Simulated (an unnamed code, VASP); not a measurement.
## One calculation of CdO, two programs

POSCAR

```
CdO
1.0
    0.0000000000      2.3991503795      2.3991503795
    2.3991503795      0.0000000000      2.3991503795
    2.3991503795      2.3991503795      0.0000000000
Cd O
1 1
Direct
    0.0000000000      0.0000000000      0.0000000000
    0.5000000000      0.5000000000      0.5000000000
```

File INCAR.step1:

```
  PREC = Accurate
  ENCUT = 770
  ISMEAR = -1
  SIGMA = 0.02
  LREAL = False
  LASPH = True
  NELM = 120
  NBANDS = 20
  GGA = PE
  ALGO = Normal
  EDIFF = 1E-5
  LWAVE = True
  LCHARG = False
  GGA_COMPAT = False
```

The input INCAR.step2:

```
  PREC = Accurate
  ENCUT = 770
  EDIFF = 1E-6
  ISMEAR = -1
  SIGMA = 0.02
  LREAL = False
  LASPH = True
  NELM = 120
  ALGO = Normal
  ISIF = 2
  LWAVE = False
  LCHARG = False
  METAGGA = R2SCAN
  LMIXTAU = True
  NBANDS = 20
  ISTART = 1
  GGA_COMPAT = False
```

The input KPOINTS:

```
regular mesh
0
Gamma
  8 8 8
```

Input for the unnamed code:

```yaml
crystal:
  lattice:
    - [0.0, 2.3991503795, 2.3991503795]
    - [2.3991503795, 0.0, 2.3991503795]
    - [2.3991503795, 2.3991503795, 0.0]
  atoms:
    - { symbol: Cd, position: [0.0, 0.0, 0.0] }
    - { symbol: O, position: [0.5, 0.5, 0.5] }
kpoints:
  mp_grid: { grid: [8, 8, 8] }
hamiltonian:
  xc: r2scan
scf:
  occupations: { method: fermi_dirac, width: 0.02 }
  n_extra_bands: 4
output:
  forces: true
  stress: true
  eigenvalues: true
```

Alike in both runs: task single point; functional r2SCAN; k mesh 8 × 8 × 8; occupations fermi-dirac, width 0.02 eV; no spin polarisation.

```csv
,VASP,unnamed code
version,VASP 6.6.1,unnamed code
potentials or method,"VASP PAW PBE potentials, release 64 (Cd_sv_GW, O)","plane waves, PAW"
plane-wave cutoff (eV),770,500
valence electrons in the cell,26,26
```

|  | VASP | unnamed code | unnamed code less VASP |
| --- | --- | --- | --- |
| pressure (GPa) | -7.9 | -7.5 | +0.35 |

VASP's potentials were made for PBE, not for r2SCAN.

Time and hardware:

- unnamed code: 1.6 s of wall time on 2 threads of an Arm Neoverse V1, started by `dft run input.yaml --threads 2 --pin off --max-ram 3686MiB --backend cpu --events-out ev --progress --plain --runs-dir out`.

Each run was timed once on a shared host, so it is rough. A run may also have computed things that aren't shown. The unnamed code was a development build. These times show the scale of the cost.
